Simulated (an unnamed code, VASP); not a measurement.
## Two plane-wave programs on TaBi

```
CELL_PARAMETERS angstrom
-0.03230 3.23048 3.23048
3.23048 -0.03230 3.23048
3.19818 3.19818 0.00000
ATOMIC_POSITIONS crystal
Ta 0.00000 0.00000 0.00000
Bi 0.25000 0.25000 0.25000
```

Change from the starting cell: strain e6 = -0.02, atoms carried along.

Alike in both runs: task single point; functional PBE; k mesh 10 × 10 × 10; occupations gaussian, width 0.05 eV; no spin polarisation.

|  | VASP | unnamed code |
| --- | --- | --- |
| version | VASP 6.6.1 | unnamed code |
| potentials or method | VASP PAW PBE potentials, release 64 (Ta_pv, Bi_d) | scalar-relativistic, plane waves, PAW |
| plane-wave cutoff (eV) | 520 | 420 |
| valence electrons in the cell | 26 | 28 |

|  | VASP | unnamed code | unnamed code less VASP |
| --- | --- | --- | --- |
| gap on the k mesh at the Fermi level (eV) | none | none | - |
| pressure (GPa) | -0.1 | 0.0 | +0.07 |
| traceless stress, the component that is largest in VASP (GPa) | 0.87 | 0.87 | +0.003 |
| rms of the force components (eV/Å) | 0.167 | 0.168 | +0.0006 |

Atom by atom the forces differ by 0.001 eV/Å (rms over components). A gap of «none» marks a metal or a gap that the smearing closes. The functional is the same, so the differences come from potentials, cutoffs and numerics. VASP's potentials hold 26 valence electrons a cell and the unnamed code's 28, so a difference there can come from the potentials and not from the codes.

Spin-orbit coupling is off throughout.

Time and hardware:

- unnamed code: 9.1 s of wall time on 2 threads of an Arm Neoverse V2, started by `dft run input.yaml --threads 2 --pin off --max-ram 2662MiB --backend cpu --events-out ev --progress --plain --runs-dir out`.

Each run was timed once on a host shared with other jobs, which can slow it. A time includes anything else that the run computed. The unnamed code was a development build.
